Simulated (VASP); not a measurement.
# H3C2N in VASP: further runs, part 2 of 2

VASP 6.6.1.

**3. Relaxation of the atoms, PBE+D3(BJ)**

INCAR reads:

```
PREC = Accurate
ENCUT = 520
EDIFF = 1E-6
ISMEAR = -1
SIGMA = 0.05
LREAL = Auto
LASPH = T
NELM = 60
ALGO = Normal
ISIF = 2
LWAVE = F
LCHARG = F
GGA = PE
IVDW = 12
IBRION = 2
NSW = 35
EDIFFG = -0.3
```

KPOINTS reads:

```
regular mesh
0
Gamma
  1 1 1
```

POSCAR reads:

```
H3C2N
1.0
    8.0517480000      0.0000000000      0.0000000000
    0.0000000000      8.0517480000      0.0000000000
    0.0000000000      0.0000000000      8.0517480000
C N H
12 6 18
Direct
    0.6614176000      0.3877881000      0.1796397000
    0.5398565000      0.4435805000      0.0570598000
    0.1504484000      0.7436264000      0.9348065000
    0.0608226000      0.7300135000      1.0919614000
    0.3392223000      0.0490765000      0.0286899000
    0.3755436000      0.0590282000      0.2061651000
    0.9328468000      0.2331832000      0.7942617000
    1.0545479000      0.2752468000      0.6664523000
    0.8352674000      0.8811899000      0.5477532000
    0.8056914000      0.8189643000      0.7155893000
    0.4182014000      0.6765458000      0.3334917000
    0.4281425000      0.6354344000      0.5099194000
    0.4418013000      0.4885844000     -0.0418172000
   -0.0114724000      0.7190328000      1.2187276000
    0.4048414000      0.0670556000      0.3493224000
    1.1527160000      0.3091766000      0.5633571000
    0.7818344000      0.7687711000      0.8509714000
    0.4361613000      0.6022725000      0.6522318000
    0.7310939000      0.2819723000      0.1313937000
    0.7482073000      0.4879519000      0.2081743000
    0.5986787000      0.3504228000      0.2938637000
    0.1145911000      0.8573943000      0.8703817000
    0.2840874000      0.7464517000      0.9574359000
    0.1217707000      0.6375292000      0.8554313000
    0.3721470000      0.1656174000     -0.0322498000
    0.4103815000     -0.0514884000     -0.0279008000
    0.2071338000      0.0254276000      0.0093819000
    0.9761032000      0.2755157000      0.9155724000
    0.8141171000      0.2926639000      0.7669717000
    0.9144853000      0.0989377000      0.7987855000
    0.8423563000      1.0165713000      0.5487911000
    0.9518941000      0.8316622000      0.4995384000
    0.7343556000      0.8433139000      0.4655238000
    0.5421695000      0.6768018000      0.2786165000
    0.3418317000      0.5852615000      0.2685740000
    0.3629380000      0.7992721000      0.3172538000
```

Potentials or basis: VASP PAW PBE potentials, release 64 (C, N, H).

On the command line:

```sh
$ cat potpaw_PBE.64/C/POTCAR potpaw_PBE.64/N/POTCAR potpaw_PBE.64/H/POTCAR > POTCAR
$ mpirun -np 1 vasp_gam > vasp.out
```

OUTCAR:

```text
PREC = Accurate
   ENCUT = 520
   EDIFF = 1E-6
   ISMEAR = -1
   LREAL = Auto
   LASPH = T
   NELM = 60
   ISIF = 2
   GGA = PE
   IVDW = 12
   IBRION = 2
   NSW = 35
   EDIFFG = -0.3
 IVDW          = 12

 ion  position               nearest neighbor table
   1  0.661  0.388  0.180-  19 1.09  21 1.09  20 1.09   2 1.46
   2  0.540  0.444  0.057-  13 1.18   1 1.46
   3  0.150  0.744  0.935-  22 1.09  24 1.09  23 1.09   4 1.46
   4  0.061  0.730  0.092-  14 1.18   3 1.46
   5  0.339  0.049  0.029-  26 1.09  27 1.09  25 1.09   6 1.46
   6  0.376  0.059  0.206-  15 1.18   5 1.46
   7  0.933  0.233  0.794-  29 1.09  28 1.09  30 1.09   8 1.46
   8  0.055  0.275  0.666-  16 1.18   7 1.46
   9  0.835  0.881  0.548-  32 1.09  31 1.09  33 1.09  10 1.46
  10  0.806  0.819  0.716-  17 1.18   9 1.46
  11  0.418  0.677  0.333-  34 1.09  36 1.09  35 1.09  12 1.46
  12  0.428  0.635  0.510-  18 1.18  11 1.46
  13  0.442  0.489  0.958-   2 1.18
  14  0.989  0.719  0.219-   4 1.18
  15  0.405  0.067  0.349-   6 1.18
  16  0.153  0.309  0.563-   8 1.18
  17  0.782  0.769  0.851-  10 1.18
[... 17 lines left out ...]
  35  0.342  0.585  0.269-  11 1.09
  36  0.363  0.799  0.317-  11 1.09

  LATTYP: Found a simple cubic cell.
 ALAT       =     8.0517480000

  Lattice vectors:

 A1 = (   8.0517480000,   0.0000000000,   0.0000000000)
 A2 = (   0.0000000000,   8.0517480000,   0.0000000000)
 A3 = (   0.0000000000,   0.0000000000,   8.0517480000)

Analysis of symmetry for initial positions (statically):
=====================================================================
 Subroutine PRICEL returns:
 Original cell was already a primitive cell.

 Routine SETGRP: Setting up the symmetry group for a
 simple cubic supercell.

 Subroutine GETGRP returns: Found  1 space group operations
 (whereof  1 operations were pure point group operations)
 out of a pool of 48 trial point group operations.

The static configuration has the point symmetry C_1 .

Analysis of symmetry for dynamics (positions and initial velocities):
=====================================================================
 Subroutine PRICEL returns:
 Original cell was already a primitive cell.

 Routine SETGRP: Setting up the symmetry group for a
 simple cubic supercell.

 Subroutine GETGRP returns: Found  1 space group operations
 (whereof  1 operations were pure point group operations)
 out of a pool of 48 trial point group operations.

The dynamic configuration has the point symmetry C_1 .

 Subroutine INISYM returns: Found  1 space group operations
 (whereof  1 operations are pure point group operations),
 and found     1 'primitive' translations

----------------------------------------------------------------------------------------

                                     Primitive cell

  volume of cell :     522.0000

  direct lattice vectors                    reciprocal lattice vectors
     8.051748000  0.000000000  0.000000000     0.124196634  0.000000000  0.000000000
     0.000000000  8.051748000  0.000000000     0.000000000  0.124196634  0.000000000
     0.000000000  0.000000000  8.051748000     0.000000000  0.000000000  0.124196634

  length of vectors
     8.051748000  8.051748000  8.051748000     0.124196634  0.124196634  0.124196634

  position of ions in fractional coordinates (direct lattice)
     0.661417600  0.387788100  0.179639700
     0.539856500  0.443580500  0.057059800
     0.150448400  0.743626400  0.934806500
     0.060822600  0.730013500  0.091961400
     0.339222300  0.049076500  0.028689900
[... 84 lines left out ...]
     0.000000000  0.000000000  0.124196634     0.000000000  0.000000000  1.000000000

  Length of vectors
     0.124196634  0.124196634  0.124196634

  Shift w.r.t. Gamma in fractional coordinates (k-lattice)
     0.000000000  0.000000000  0.000000000

 Subroutine IBZKPT returns following result:
 ===========================================

 Found      1 irreducible k-points:

 Following reciprocal coordinates:
            Coordinates               Weight
  0.000000  0.000000  0.000000      1.000000
   k-points           NKPTS =      1   k-points in BZ     NKDIM =      1   number of bands    NBANDS=     67
   number of dos      NEDOS =    301   number of ions     NIONS =     36
   total plane-waves  NPLWV = 216000
   dimension x,y,z NGX =    60 NGY =   60 NGZ =   60
   dimension x,y,z NGXF=   120 NGYF=  120 NGZF=  120
   ions per type =              12   6  18
   NGX,Y,Z   is equivalent  to a cutoff of  12.39, 12.39, 12.39 a.u.
   NGXF,Y,Z  is equivalent  to a cutoff of  24.78, 24.78, 24.78 a.u.
 SYSTEM =  unknown system
   PREC   = accura    normal or accurate (medium, high low for compatibility)
   ISTART =      0    job   : 0-new  1-cont  2-samecut
   ICHARG =      2    charge: 1-file 2-atom 10-const
   ISPIN  =      1    spin polarized calculation?
   LNONCOLLINEAR =      F non collinear calculations
   LSORBIT =      F    spin-orbit coupling
   LASPH  =      T    aspherical Exc in radial PAW
   ENCUT  =  520.0 eV  38.22 Ry    6.18 a.u.  14.97 14.97 14.97*2*pi/ulx,y,z
   NELM   =     60;   NELMIN=  2; NELMDL= -5     # of ELM steps
   EDIFF  = 0.1E-05   stopping-criterion for ELM
   LREAL  =      T    real-space projection
   EDIFFG = -.3E+00   stopping-criterion for IOM
   NSW    =     35    number of steps for IOM
   IBRION =      2    ionic relax: 0-MD 1-quasi-New 2-CG
   NFREE  =      1    steps in history (QN), initial steepest desc. (CG)
   ISIF   =      2    stress and relaxation
   ISYM   =      2    0-nonsym 1-usesym 2-fastsym
   POTIM  = 0.5000    time-step for ionic-motion
   TEBEG  =    0.0;   TEEND  =   0.0 temperature during run
   PSTRESS=    0.0 pullay stress
   NELECT =      96.0000    total number of electrons
   NUPDOWN=      -1.0000    fix difference up-down
   EMIN   =  10.00;   EMAX   =-10.00  energy-range for DOS
   EFERMI =   0.00;   METHOD = LEGACY
   ISMEAR =    -1;   SIGMA  =   0.05  broadening in eV -4-tet -1-fermi 0-gaus
   EFERMI_NEDOS =   21; number of points for ismear=-14 and -15
   IALGO  =     38    algorithm
   IMIX   =      4    mixing-type and parameters
     AMIX     =   0.40;   BMIX     =  1.00
     AMIX_MAG =   1.60;   BMIX_MAG =  1.00
  volume/ion in A,a.u.               =      14.50        97.85
  Fermi-wavevector in a.u.,A,eV,Ry     =   0.930983  1.759303 11.792568  0.866729
  Thomas-Fermi vector in A             =   2.057429
   LORBIT       =      0    0 simple, 1 ext, 2 COOP (PROOUT), +10 PAW based schemes
   GGA     = PE    functional components
   LHFCALC =     F    Hartree Fock is set to
   AEXX    =    0.0000 exact exchange contribution
   IVDW    =    12    specifies the selected vdW correction
   LEPSILON=     F    determine dielectric tensor
   LRPA    =     F    only Hartree local field effects (RPA)
 conjugate gradient relaxation of ions
 non-spin polarized calculation
  energy-cutoff  :      520.00
  volume of cell :      522.00
 maximum number of plane-waves:      6999
 NGX is ok and might be reduce to    60

--------------------------------------- Ionic step        1  -------------------------------------------

 number of electron      95.9999990 magnetization

 Free energy of the ion-electron system (eV)
  ---------------------------------------------------
  ext. energy  EPLUGINS =         0.00000000
  ---------------------------------------------------
  free energy    TOTEN  =      -219.82037280 eV

  energy without entropy =     -219.82037280  energy(sigma->0) =     -219.82037280

------------------------ aborting loop because EDIFF is reached ----------------------------------------

 Edisp (eV)   -1.62554

 E8    (eV) :    -0.3902
[... 207 lines left out ...]
  FREE ENERGIE OF THE ION-ELECTRON SYSTEM (eV)
  ---------------------------------------------------
  free  energy   TOTEN  =      -221.5158627939 eV

  energy  without entropy=     -221.5158627939  energy(sigma->0) =     -221.51586279

[... ionic steps 4 to 28 ...]

--------------------------------------- Ionic step       29  -------------------------------------------

 number of electron      95.9999996 magnetization

------------------------ aborting loop because EDIFF is reached ----------------------------------------
[... 143 lines left out ...]
--------------------------------------- Ionic step       31  -------------------------------------------

 number of electron      95.9999996 magnetization

 Free energy of the ion-electron system (eV)
  ---------------------------------------------------
  ext. energy  EPLUGINS =         0.00000000
  ---------------------------------------------------
  free energy    TOTEN  =      -220.32880084 eV

  energy without entropy =     -220.32880084  energy(sigma->0) =     -220.32880084

 E-fermi :  -3.1408     XC(G=0):  -6.1886

 val. band max:       -4.3299897688   @ k =   0.0000   0.0000   0.0000
 cond. band min:       1.5370573633   @ k =   0.0000   0.0000   0.0000
 fundamental gap:      5.8670471321
 Fermi energy:        -3.1407925480

 k-point     1 :       0.0000    0.0000    0.0000
  band No.  band energies     occupation
      1     -19.7080      2.00000
      2     -19.6235      2.00000
      3     -19.6155      2.00000
      4     -19.5449      2.00000
      5     -19.4866      2.00000
      6     -19.0646      2.00000
[... 52 lines left out ...]
     59       3.0444      0.00000
     60       3.1541      0.00000
 [bands above 60 left out]

------------------------ aborting loop because EDIFF is reached ----------------------------------------

 Edisp (eV)   -1.61991

 E8    (eV) :    -0.3885
[... 59 lines left out ...]
  FREE ENERGIE OF THE ION-ELECTRON SYSTEM (eV)
  ---------------------------------------------------
  free  energy   TOTEN  =      -221.9487142024 eV

  energy  without entropy=     -221.9487142022  energy(sigma->0) =     -221.94871420

 reached required accuracy - stopping structural energy minimisation
```

It took 24 min on 1 thread of Intel Xeon Platinum 8259CL at 2.50GHz (Skylake/Cascade Lake), shared host; peak memory 0.53 GiB.

Results:

```yaml
Free_energy: -221.9487 eV
Energy_gained_by_relaxing: 14.0 meV/atom
Ionic_steps: 31
Pressure_after_relaxing: 0.6 GPa
Largest_force_after_relaxing: 0.294 eV/Å
Band_gap_on_the_k_mesh: 5.87 eV
Dispersion_energy_per_atom: -0.045 eV
```

Forces on the atoms (eV/Å):
```
C    0.023 -0.054  0.045
C    0.196 -0.136  0.163
C   -0.036  0.144 -0.013
C    0.075 -0.035 -0.147
C   -0.035 -0.129  0.020
C   -0.024  0.030 -0.140
C   -0.009  0.062  0.033
C   -0.057  0.009  0.028
C   -0.062 -0.003 -0.001
C   -0.033  0.108 -0.271
C    0.132  0.132  0.017
C   -0.018  0.088  0.110
N   -0.093 -0.029 -0.171
N   -0.085 -0.055  0.120
N    0.154  0.093  0.121
N   -0.014  0.026 -0.056
N   -0.095 -0.020  0.252
N    0.015  0.006  0.002
H    0.007  0.018 -0.051
H    0.019  0.070 -0.097
H    0.164 -0.036  0.180
H    0.044 -0.137  0.016
H    0.090 -0.062 -0.061
H   -0.093 -0.186 -0.088
H    0.016  0.106 -0.015
H    0.007  0.023 -0.047
H    0.008  0.026  0.011
H    0.031  0.050 -0.021
H   -0.016  0.017  0.054
H    0.005  0.007  0.046
H   -0.011  0.018 -0.049
H   -0.002 -0.053 -0.010
H   -0.039 -0.015 -0.007
H   -0.025  0.015  0.010
H   -0.133 -0.162  0.031
H   -0.107  0.062 -0.014
```

Stress tensor (GPa, compression positive):
```
0.17 0.13 0.32
0.13 0.73 0.16
0.32 0.16 0.76
```

Step by step:
```tsv
step	energy change (eV)	largest force (eV/Å)	pressure (GPa)
1	0.0000	1.9681	-0.35
2	5.9165	22.7948	11.22
3	-0.0700	0.8933	0.58
4	-0.0622	1.5973	0.90
5	-0.1248	0.5422	0.71
6	-0.1578	1.4540	0.38
7	-0.1592	1.1991	0.43
8	-0.1746	1.0289	0.54
9	-0.2064	0.5446	0.85
10	-0.2059	0.7498	1.49
11	-0.2167	0.4910	1.17
12	-0.2273	0.4264	1.17
13	-0.2532	0.4389	1.18
14	-0.2797	1.0154	1.19
15	-0.2936	0.5339	1.01
16	-0.3029	0.7829	0.72
17	-0.3138	0.7873	0.64
18	-0.3403	0.8086	0.42
19	-0.3656	0.9469	-0.04
20	-0.3879	0.5618	0.19
21	-0.3880	0.6051	0.20
22	-0.4093	0.5635	0.22
23	-0.4375	0.5927	0.30
24	-0.4565	0.6183	0.17
25	-0.4572	0.7897	0.15
26	-0.4702	0.6124	0.25
27	-0.4825	0.5522	0.50
28	-0.4882	0.4190	0.58
29	-0.4913	0.6171	0.69
30	-0.4951	0.5323	0.65
31	-0.5028	0.2941	0.55
```

Final structure:
```yaml
crystal:
  lattice:
    - [8.05175, 0.00000, 0.00000]
    - [0.00000, 8.05175, 0.00000]
    - [0.00000, 0.00000, 8.05175]
  atoms:
    - { symbol: C, position: [0.67275, 0.38549, 0.18032] }
    - { symbol: C, position: [0.54356, 0.43173, 0.06397] }
    - { symbol: C, position: [0.14561, 0.72894, 0.92998] }
    - { symbol: C, position: [0.05851, 0.72107, 0.08692] }
    - { symbol: C, position: [0.34581, 0.06538, 0.03003] }
    - { symbol: C, position: [0.38439, 0.07868, 0.20524] }
    - { symbol: C, position: [0.93421, 0.23754, 0.79750] }
    - { symbol: C, position: [0.05210, 0.27721, 0.66674] }
    - { symbol: C, position: [0.83086, 0.87872, 0.54598] }
    - { symbol: C, position: [0.79644, 0.82061, 0.71276] }
    - { symbol: C, position: [0.41354, 0.67304, 0.33234] }
    - { symbol: C, position: [0.42930, 0.63811, 0.50739] }
    - { symbol: N, position: [0.42453, 0.46076, 0.98758] }
    - { symbol: N, position: [0.99400, 0.71496, 0.21611] }
    - { symbol: N, position: [0.41649, 0.08291, 0.34614] }
    - { symbol: N, position: [0.14288, 0.31069, 0.55918] }
    - { symbol: N, position: [0.77012, 0.77673, 0.84787] }
    - { symbol: N, position: [0.44259, 0.61976, 0.65022] }
    - { symbol: H, position: [0.74223, 0.27648, 0.13703] }
    - { symbol: H, position: [0.76009, 0.48692, 0.20626] }
    - { symbol: H, position: [0.60707, 0.34954, 0.29432] }
    - { symbol: H, position: [0.11182, 0.84325, 0.86347] }
    - { symbol: H, position: [0.27967, 0.72452, 0.95113] }
    - { symbol: H, position: [0.11616, 0.62310, 0.85095] }
    - { symbol: H, position: [0.37581, 0.18009, 0.96385] }
    - { symbol: H, position: [0.41660, 0.96221, 0.97573] }
    - { symbol: H, position: [0.21283, 0.04039, 0.01493] }
    - { symbol: H, position: [0.97860, 0.28303, 0.91826] }
    - { symbol: H, position: [0.81421, 0.29654, 0.76979] }
    - { symbol: H, position: [0.91489, 0.10293, 0.80660] }
    - { symbol: H, position: [0.83914, 0.01471, 0.54485] }
    - { symbol: H, position: [0.94739, 0.82710, 0.49815] }
    - { symbol: H, position: [0.73069, 0.84197, 0.46161] }
    - { symbol: H, position: [0.53665, 0.68036, 0.27416] }
    - { symbol: H, position: [0.33973, 0.57986, 0.26798] }
    - { symbol: H, position: [0.35491, 0.79453, 0.31881] }
```

Caveat: the k points lie up to 0.78 Å⁻¹ apart; the relaxation stopped at a loose force limit of 0.3 eV/Å, so its end isn't a converged minimum.
